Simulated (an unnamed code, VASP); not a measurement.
# Two plane-wave programs on RuF2

The input POSCAR:

```
RuF2
1.0
    3.2271192461      0.0000000000      0.0000000000
   -1.6135596231      2.7947672482      0.0000000000
    0.0000000000      0.0000000000     28.4175832864
Ru F
1 2
Direct
    0.0000000000      0.0000000000      0.3167053267
    0.3333333333      0.6666666667      0.3516363964
    0.6666666667      0.3333333333      0.2817742571
```

INCAR.step1

```
SYSTEM = RuF2
ALGO = Normal
DIPOL = 0.5 0.5 0.317
EDIFF = 1E-4
ENCUT = 520
GGA = PE
IDIPOL = 3
ISMEAR = 0
LASPH = .True.
LCHARG = .False.
LDIPOL = .True.
LREAL = .False.
LWAVE = .True.
NBANDS = 21
NELM = 100
PREC = Accurate
SIGMA = 0.01
```

File INCAR.step2:

```
SYSTEM = RuF2
ALGO = Normal
DIPOL = 0.5 0.5 0.317
EDIFF = 1E-7
ENCUT = 520
IDIPOL = 3
ISIF = 2
ISMEAR = 0
ISTART = 1
LASPH = .True.
LCHARG = .True.
LDIPOL = .True.
LELF = .True.
LMIXTAU = .True.
LREAL = .False.
LVACPOTAV = .True.
LVHAR = .True.
LWAVE = .False.
METAGGA = R2SCAN
NBANDS = 21
NELM = 100
PREC = Accurate
SIGMA = 0.01
```

The input KPOINTS:

```
k-points
0
Gamma
  12 12 1
  0 0 0
```

Input for the unnamed code:

```yaml
crystal:
  lattice:
    - [3.2271192461, 0.0, 0.0]
    - [-1.6135596231, 2.7947672482, 0.0]
    - [0.0, 0.0, 28.4175832864]
  atoms:
    - { symbol: Ru, position: [0.0, 0.0, 0.3167053267] }
    - { symbol: F, position: [0.3333333333, 0.6666666667, 0.3516363964] }
    - { symbol: F, position: [0.6666666667, 0.3333333333, 0.2817742571] }
  periodic: [true, true, false]
kpoints:
  mp_grid: { grid: [12, 12, 1] }
  band_path:
    path:
      - [0.0, 0.0, 0.0]
      - [0.5, 0.0, 0.0]
      - [0.3333333333, 0.3333333333, 0.0]
      - [0.0, 0.40625, 0.0]
    npoints: 1
hamiltonian:
  xc: r2scan
scf:
  occupations: { method: fixed }
  n_extra_bands: 4
output:
  forces: true
  stress: true
  eigenvalues: true
```

Alike in both runs: task single point; functional r2SCAN; k mesh 12 × 12 × 1; no spin polarisation.

|  | VASP | unnamed code |
| --- | --- | --- |
| version | VASP 6.6.1 | unnamed code |
| potentials or method | VASP PAW PBE potentials, release 64 (Ru_pv, F) | plane waves, PAW |
| plane-wave cutoff (eV) | 520 | 500 |
| occupations | gaussian, width 0.01 eV | fixed |
| valence electrons in the cell | 28 | 30 |

VASP gave:

| Item | Value |
| --- | --- |
| gap on the k mesh at the Fermi level (eV) | 1.50 |
| rms of the force components (eV/Å) | 0.033 |

Which values does the unnamed code return?

gap on the k mesh at the Fermi level (eV): 1.52; rms of the force components (eV/Å): 0.000.

VASP's potentials were made for PBE, not for r2SCAN. Atom by atom the forces differ by 0.033 eV/Å (rms over components). VASP's potentials hold 28 valence electrons a cell and the unnamed code's 30, so a difference there can come from the potentials and not from the codes.

How long it took:

- unnamed code: 6.8 s of wall time on 2 threads of an AMD EPYC 7R13 (Zen 3), started by `dft run input.yaml --threads 2 --pin off --max-ram 18432MiB --backend cpu --events-out ev --progress --plain --runs-dir out`.

Each time is that of a single run on a host shared with other jobs, which can slow it. A time includes anything else that the run computed. The unnamed code was a development build.
